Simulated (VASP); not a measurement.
# AlN (P6_3mc) in VASP: single point with LDA

Aim: the single point of AlN with LDA.

Everything below comes from runs of VASP 6.6.1. Logs are shortened: lines on timing, memory, paths and dates and some standing lists are left out, and cuts for length are marked.

### Step 1. The cell of the first run

Symmetry: P6_3mc, No. 186, hexagonal system. Conventional cell: a = 3.130 Å, b = 3.130 Å, c = 5.017 Å, α = 90.00°, β = 90.00°, γ = 120.00°. Al (site symmetry 3m) has 4 N at 1.90 to 1.91 Å within 2.5 Å. Within 2.5 Å of N (site symmetry 3m) lie 4 Al at 1.90 to 1.91 Å.

### Step 2. Single point, LDA

File INCAR:

```
SYSTEM = AlN
ALGO = Normal ; EDIFF = 1E-6
ENCUT = 600 ; GGA_COMPAT = .False.
ISIF = 2 ; ISMEAR = 0
LASPH = .True. ; LCHARG = .False.
LREAL = Auto ; LWAVE = .False.
NBANDS = 86 ; NELM = 120
PREC = Accurate ; SIGMA = 0.01
```

File KPOINTS:

```
Automatic mesh
0
Gamma
  1 1 1
  0.25 0.25 0.25
```

File POSCAR:

```
AlN
1.0
    6.2595139128      0.0000000578      0.0000000000
   -3.1297570064      5.4208980350      0.0000000000
    0.0000000000      0.0000000000     10.0348065929
Al N
16 16
Direct
    0.3333333334      0.1666666666      0.2496176869
    0.1666666666      0.3333333334      0.4996176869
    0.3333333334      0.1666666666      0.7496176869
    0.1666666666      0.3333333334      0.9996176869
    0.3333333334      0.6666666666      0.2496176869
    0.1666666666      0.8333333333      0.4996176869
    0.3333333334      0.6666666666      0.7496176869
    0.1666666666      0.8333333333      0.9996176869
    0.8333333333      0.1666666666      0.2496176869
    0.6666666666      0.3333333334      0.4996176869
    0.8333333333      0.1666666666      0.7496176869
    0.6666666666      0.3333333334      0.9996176869
    0.8333333333      0.6666666666      0.2496176869
    0.6666666666      0.8333333333      0.4996176869
    0.8333333333      0.6666666666      0.7496176869
    0.6666666666      0.8333333333      0.9996176869
    0.3333333334      0.1666666666      0.4403823131
    0.1666666666      0.3333333334      0.1903823131
    0.3333333334      0.1666666666      0.9403823131
    0.1666666666      0.3333333334      0.6903823131
    0.3333333334      0.6666666666      0.4403823131
    0.1666666666      0.8333333333      0.1903823131
    0.3333333334      0.6666666666      0.9403823131
    0.1666666666      0.8333333333      0.6903823131
    0.8333333333      0.1666666666      0.4403823131
    0.6666666666      0.3333333334      0.1903823131
    0.8333333333      0.1666666666      0.9403823131
    0.6666666666      0.3333333334      0.6903823131
    0.8333333333      0.6666666666      0.4403823131
    0.6666666666      0.8333333333      0.1903823131
    0.8333333333      0.6666666666      0.9403823131
    0.6666666666      0.8333333333      0.6903823131
```

Potentials or basis: VASP PAW LDA potentials, release 64 (Al, N).

Command:

```bash
$ cat potpaw_LDA.64/Al/POTCAR potpaw_LDA.64/N/POTCAR > POTCAR
$ mpirun -np 1 vasp_std > vasp.out
```

OUTCAR:

```text
SYSTEM = AlN
   EDIFF = 1E-6
   ENCUT = 600
   ISIF = 2
   ISMEAR = 0
   LASPH = .True.
   LREAL = Auto
   NELM = 120
   PREC = Accurate

 ion  position               nearest neighbor table
   1  0.333  0.167  0.250-  26 1.90  22 1.90  18 1.90  17 1.91  10 3.09  12 3.09   6 3.09   8 3.09
                             2 3.09   4 3.09   9 3.13  13 3.13   5 3.13   5 3.13  13 3.13   9 3.13
   2  0.167  0.333  0.500-  21 1.90  25 1.90  17 1.90  20 1.91   5 3.09   7 3.09   9 3.09  11 3.09
                             1 3.09   3 3.09   6 3.13  14 3.13  10 3.13  10 3.13  14 3.13   6 3.13
   3  0.333  0.167  0.750-  28 1.90  24 1.90  20 1.90  19 1.91  10 3.09  12 3.09   6 3.09   8 3.09
                             2 3.09   4 3.09  11 3.13  15 3.13   7 3.13   7 3.13  15 3.13  11 3.13
   4  0.167  0.333  1.000-  23 1.90  27 1.90  19 1.90  18 1.91   5 3.09   7 3.09   9 3.09  11 3.09
                             1 3.09   3 3.09   8 3.13  16 3.13  12 3.13  12 3.13  16 3.13   8 3.13
   5  0.333  0.667  0.250-  30 1.90  18 1.90  22 1.90  21 1.91  14 3.09  16 3.09   2 3.09   4 3.09
                             6 3.09   8 3.09  13 3.13   9 3.13   1 3.13   1 3.13   9 3.13  13 3.13
   6  0.167  0.833  0.500-  29 1.90  17 1.90  21 1.90  24 1.91  13 3.09  15 3.09   1 3.09   3 3.09
                             5 3.09   7 3.09   2 3.13  10 3.13  14 3.13  14 3.13  10 3.13   2 3.13
   7  0.333  0.667  0.750-  32 1.90  20 1.90  24 1.90  23 1.91  14 3.09  16 3.09   2 3.09   4 3.09
                             6 3.09   8 3.09  15 3.13  11 3.13   3 3.13   3 3.13  11 3.13  15 3.13
   8  0.167  0.833  1.000-  31 1.90  19 1.90  23 1.90  22 1.91  13 3.09  15 3.09   1 3.09   3 3.09
                             5 3.09   7 3.09   4 3.13  12 3.13  16 3.13  16 3.13  12 3.13   4 3.13
   9  0.833  0.167  0.250-  18 1.90  30 1.90  26 1.90  25 1.91   2 3.09   4 3.09  14 3.09  16 3.09
[... 38 lines left out ...]
 A1 = (   6.2595139128,   0.0000000578,   0.0000000000)
 A2 = (  -3.1297570064,   5.4208980350,   0.0000000000)
 A3 = (   0.0000000000,   0.0000000000,  10.0348065929)

Analysis of symmetry for initial positions (statically):
=====================================================================
 Subroutine PRICEL returns following result:

  LATTYP: Found a hexagonal cell.
 ALAT       =     3.1297569564
 C/A-ratio  =     1.6031287306

  Lattice vectors:

 A1 = (   3.1297569564,   0.0000000289,   0.0000000000)
 A2 = (  -1.5648785035,   2.7104490180,   0.0000000000)
 A3 = (   0.0000000000,   0.0000000000,   5.0174032965)

   8 primitive cells build up your supercell.

 Routine SETGRP: Setting up the symmetry group for a
 hexagonal supercell.

 Subroutine GETGRP returns: Found 12 space group operations
 (whereof  6 operations were pure point group operations)
 out of a pool of 24 trial point group operations.

The static configuration has the point symmetry C_3v.
 The point group associated with its full space group is C_6v.

Analysis of symmetry for dynamics (positions and initial velocities):
=====================================================================
 Subroutine PRICEL returns following result:

  LATTYP: Found a hexagonal cell.
 ALAT       =     3.1297569564
 C/A-ratio  =     1.6031287306

  Lattice vectors:

 A1 = (   3.1297569564,   0.0000000289,   0.0000000000)
 A2 = (  -1.5648785035,   2.7104490180,   0.0000000000)
 A3 = (   0.0000000000,   0.0000000000,   5.0174032965)

   8 primitive cells build up your supercell.

 Routine SETGRP: Setting up the symmetry group for a
 hexagonal supercell.

 Subroutine GETGRP returns: Found 12 space group operations
 (whereof  6 operations were pure point group operations)
 out of a pool of 24 trial point group operations.

The dynamic configuration has the point symmetry C_3v.
 The point group associated with its full space group is C_6v.

 Subroutine INISYM returns: Found 12 space group operations
 (whereof  6 operations are pure point group operations),
 and found     8 'primitive' translations

----------------------------------------------------------------------------------------

                                     Primitive cell

  volume of cell :      42.5629

  direct lattice vectors                    reciprocal lattice vectors
     3.129756956  0.000000029  0.000000000     0.319513626  0.184471282  0.000000000
    -1.564878504  2.710449018  0.000000000    -0.000000003  0.368942558  0.000000000
     0.000000000  0.000000000  5.017403296     0.000000000  0.000000000  0.199306283

  length of vectors
     3.129756956  3.129756957  5.017403296     0.368942558  0.368942558  0.199306283

  position of ions in fractional coordinates (direct lattice)
     0.666666667  0.333333333  0.499235374
     0.333333333  0.666666667  0.999235374
     0.666666667  0.333333333  0.880764626
     0.333333333  0.666666667  0.380764626

  ion indices of the primitive-cell ions
   primitive index   ion index
                 1           1
                 2           2
                 3          17
                 4          18

----------------------------------------------------------------------------------------

 KPOINTS: Automatic mesh

Automatic generation of k-mesh.
 Grid dimensions read from file:
 generate k-points for:    1    1    1

 Generating k-lattice:

  Cartesian coordinates                     Fractional coordinates (reciprocal lattice)
     0.159756813  0.092235641  0.000000000     1.000000000 -0.000000000  0.000000000
    -0.000000002  0.184471279  0.000000000     0.000000000  1.000000000  0.000000000
     0.000000000  0.000000000  0.099653141     0.000000000  0.000000000  1.000000000

  Length of vectors
     0.184471279  0.184471279  0.099653141

  Shift w.r.t. Gamma in fractional coordinates (k-lattice)
     0.250000000  0.250000000  0.250000000

 Subroutine IBZKPT returns following result:
 ===========================================

 Found      1 irreducible k-points:

 Following reciprocal coordinates:
            Coordinates               Weight
  0.250000  0.250000  0.250000     12.000000
   k-points           NKPTS =      1   k-points in BZ     NKDIM =      1   number of bands    NBANDS=     86
   number of dos      NEDOS =    301   number of ions     NIONS =     32
   total plane-waves  NPLWV = 200000
   dimension x,y,z NGX =    50 NGY =   50 NGZ =   80
   dimension x,y,z NGXF=   100 NGYF=  100 NGZF=  160
   ions per type =              16  16
   NGX,Y,Z   is equivalent  to a cutoff of  13.28, 13.28, 13.25 a.u.
   NGXF,Y,Z  is equivalent  to a cutoff of  26.56, 26.56, 26.51 a.u.
 SYSTEM =  AlN
   PREC   = accura    normal or accurate (medium, high low for compatibility)
   ISTART =      0    job   : 0-new  1-cont  2-samecut
   ICHARG =      2    charge: 1-file 2-atom 10-const
   ISPIN  =      1    spin polarized calculation?
   LNONCOLLINEAR =      F non collinear calculations
   LSORBIT =      F    spin-orbit coupling
   LASPH  =      T    aspherical Exc in radial PAW
   ENCUT  =  600.0 eV  44.10 Ry    6.64 a.u.  12.50 12.50 20.04*2*pi/ulx,y,z
   NELM   =    120;   NELMIN=  2; NELMDL= -5     # of ELM steps
   EDIFF  = 0.1E-05   stopping-criterion for ELM
   LREAL  =      T    real-space projection
   EDIFFG = 0.1E-04   stopping-criterion for IOM
   NSW    =      0    number of steps for IOM
   IBRION =     -1    ionic relax: 0-MD 1-quasi-New 2-CG
   NFREE  =      0    steps in history (QN), initial steepest desc. (CG)
   ISIF   =      2    stress and relaxation
   ISYM   =      2    0-nonsym 1-usesym 2-fastsym
   POTIM  = 0.5000    time-step for ionic-motion
   TEBEG  =    0.0;   TEEND  =   0.0 temperature during run
   PSTRESS=    0.0 pullay stress
   NELECT =     128.0000    total number of electrons
   NUPDOWN=      -1.0000    fix difference up-down
   EMIN   =  10.00;   EMAX   =-10.00  energy-range for DOS
   EFERMI =   0.00;   METHOD = LEGACY
   ISMEAR =     0;   SIGMA  =   0.01  broadening in eV -4-tet -1-fermi 0-gaus
   EFERMI_NEDOS =   21; number of points for ismear=-14 and -15
   IALGO  =     38    algorithm
   IMIX   =      4    mixing-type and parameters
     AMIX     =   0.40;   BMIX     =  1.00
     AMIX_MAG =   1.60;   BMIX_MAG =  1.00
  volume/ion in A,a.u.               =      10.64        71.81
  Fermi-wavevector in a.u.,A,eV,Ry     =   1.181511  2.232733 18.993310  1.395969
  Thomas-Fermi vector in A             =   2.317783
   LORBIT       =      0    0 simple, 1 ext, 2 COOP (PROOUT), +10 PAW based schemes
   GGA     = CA    functional components
   LHFCALC =     F    Hartree Fock is set to
   AEXX    =    0.0000 exact exchange contribution
   IVDW    =     0    specifies the selected vdW correction
   LEPSILON=     F    determine dielectric tensor
   LRPA    =     F    only Hartree local field effects (RPA)
 non-spin polarized calculation
 Gauss-broadening in eV      SIGMA  =   0.01
  energy-cutoff  :      600.00
  volume of cell :      340.50
 maximum number of plane-waves:     11348
 NGX is ok and might be reduce to    50

 number of electron     128.0000010 magnetization

 Free energy of the ion-electron system (eV)
  ---------------------------------------------------
  ext. energy  EPLUGINS =         0.00000000
  ---------------------------------------------------
  free energy    TOTEN  =      -265.56071378 eV

  energy without entropy =     -265.56071378  energy(sigma->0) =     -265.56071378

 E-fermi :   5.3732     XC(G=0): -11.1728

 val. band max:        5.3083103730   @ k =   0.2500   0.2500   0.2500
 cond. band min:      10.9234187023   @ k =   0.2500   0.2500   0.2500
 fundamental gap:      5.6151083293
 Fermi energy:         5.3732326287

 k-point     1 :       0.2500    0.2500    0.2500
  band No.  band energies     occupation
      1      -8.6289      2.00000
      2      -8.2129      2.00000
      3      -7.9785      2.00000
      4      -7.9785      2.00000
      5      -7.6312      2.00000
      6      -7.6312      2.00000
[... 68 lines left out ...]
     75      12.6061      0.00000
     76      12.6061      0.00000
 [bands above 76 left out]

------------------------ aborting loop because EDIFF is reached ----------------------------------------

  FORCE on cell =-STRESS in cart. coord.  units (eV):
  Direction    XX          YY          ZZ          XY          YZ          ZX
  --------------------------------------------------------------------------------------
  -------------------------------------------------------------------------------------
  Total      -19.8104560    -19.8104560    -11.8198902     -0.0000000      0.0000000      0.0000000
  in kB      -93.2146553    -93.2146553    -55.6164379     -0.0000000      0.0000000      0.0000000
  external PRESSURE =     -80.6819162 kB  Pullay stress =       0.0000000 kB

 VOLUME and BASIS-vectors are now :
 -----------------------------------------------------------------------------
  energy-cutoff  :      600.00
  volume of cell :      340.50
      direct lattice vectors                 reciprocal lattice vectors
     6.259513913  0.000000058  0.000000000     0.159756813  0.092235641  0.000000000
    -3.129757006  5.420898035  0.000000000    -0.000000002  0.184471279  0.000000000
     0.000000000  0.000000000 10.034806593     0.000000000  0.000000000  0.099653141

 POSITION                                       TOTAL-FORCE (eV/Angst)
 -----------------------------------------------------------------------------------
      1.56488      0.90348      2.50487         0.000000     -0.000000      0.113092
     -0.00000      1.80697      5.01357         0.000000     -0.000000      0.113092
      1.56488      0.90348      7.52227         0.000000     -0.000000      0.113092
     -0.00000      1.80697     10.03097         0.000000     -0.000000      0.113092
     -0.00000      3.61393      2.50487         0.000000     -0.000000      0.113092
     -1.56488      4.51742      5.01357         0.000000     -0.000000      0.113092
[... 24 lines left out ...]
      3.12976      3.61393      9.43655        -0.000000      0.000000     -0.113092
      1.56488      4.51742      6.92785        -0.000000     -0.000000     -0.113092
 -----------------------------------------------------------------------------------
    total drift:                               -0.000000      0.000001      0.057439

  FREE ENERGIE OF THE ION-ELECTRON SYSTEM (eV)
  ---------------------------------------------------
  free  energy   TOTEN  =      -265.5607137831 eV

  energy  without entropy=     -265.5607137831  energy(sigma->0) =     -265.56071378
```

Wall time 67 s (1 thread of Intel Xeon 8481C, shared host); peak memory 0.36 GiB.

Results:

```yaml
Free_energy: -265.5607 eV
Pressure: -8.1 GPa
Largest_force: 0.113 eV/Å
Band_gap_on_the_k_mesh: 5.62 eV
```

Forces in eV/Å, atoms in the order of the input:
```
Al   0.000  0.000  0.113
Al   0.000  0.000  0.113
Al   0.000  0.000  0.113
Al   0.000  0.000  0.113
Al   0.000  0.000  0.113
Al   0.000  0.000  0.113
Al   0.000  0.000  0.113
Al   0.000  0.000  0.113
Al   0.000  0.000  0.113
Al   0.000  0.000  0.113
Al   0.000  0.000  0.113
Al   0.000  0.000  0.113
Al   0.000  0.000  0.113
Al   0.000  0.000  0.113
Al   0.000  0.000  0.113
Al   0.000  0.000  0.113
N    0.000  0.000 -0.113
N    0.000  0.000 -0.113
N    0.000  0.000 -0.113
N    0.000  0.000 -0.113
N    0.000  0.000 -0.113
N    0.000  0.000 -0.113
N    0.000  0.000 -0.113
N    0.000  0.000 -0.113
N    0.000  0.000 -0.113
N    0.000  0.000 -0.113
N    0.000  0.000 -0.113
N    0.000  0.000 -0.113
N    0.000  0.000 -0.113
N    0.000  0.000 -0.113
N    0.000  0.000 -0.113
N    0.000  0.000 -0.113
```

Caveat: the k points lie up to 1.16 Å⁻¹ apart; a shifted mesh leaves out Γ, where band edges can lie. A k mesh can miss the band edges.
